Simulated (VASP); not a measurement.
CdS:

```xyz
2
Lattice="0.0000 2.9602 2.9602 2.9602 0.0000 2.9602 2.9602 2.9602 0.0000" Properties=species:S:1:pos:R:3 pbc="T T T"
Cd    0.0000    0.0000    0.0000
S     4.4403    4.4403    4.4403
```

| Quantity | Value |
| --- | --- |
| Program | VASP 6.6.1 |
| Task | relaxation of cell and atoms |
| Functional | PBE |
| Dispersion | D3(BJ) |
| Potentials or basis | VASP PAW PBE potentials, release 64 (Cd, S) |
| Cutoff | 500 eV |
| k mesh | 8 × 8 × 8 |
| Occupations | gaussian, width 0.02 eV |
| Spin | no spin polarisation |

At the start: pressure -1.6 GPa; volume 25.94 Å³/atom.

Q: Where does the relaxation end?

A: Over 3 steps the energy falls by 3.7 meV/atom and the volume is 25.21 Å³/atom (-2.8 %); space group F-43m (No. 216, to 0.1 Å) before and after.

The path:
| step | energy change (eV) | largest force (eV/Å) | pressure (GPa) | volume (Å³) |
| --- | --- | --- | --- | --- |
| 1 | 0.0000 | 0.0000 | -1.58 | 51.88 |
| 2 | -0.0068 | 0.0000 | 0.53 | 49.98 |
| 3 | -0.0075 | 0.0000 | 0.00 | 50.41 |

Final structure:
```
CELL_PARAMETERS angstrom
0.00000 2.93199 2.93199
2.93199 0.00000 2.93199
2.93199 2.93199 0.00000
ATOMIC_POSITIONS crystal
Cd 0.00000 0.00000 0.00000
S 0.75000 0.75000 0.75000
```

The PBE+D3(BJ) cell relaxation behind this (2 atoms in its input) took 31 s of wall time on one MPI rank of Intel Xeon (Emerald Rapids). Launch command: `mpirun -np 1 vasp_std > vasp.out`. The host was shared, so the time is rough.
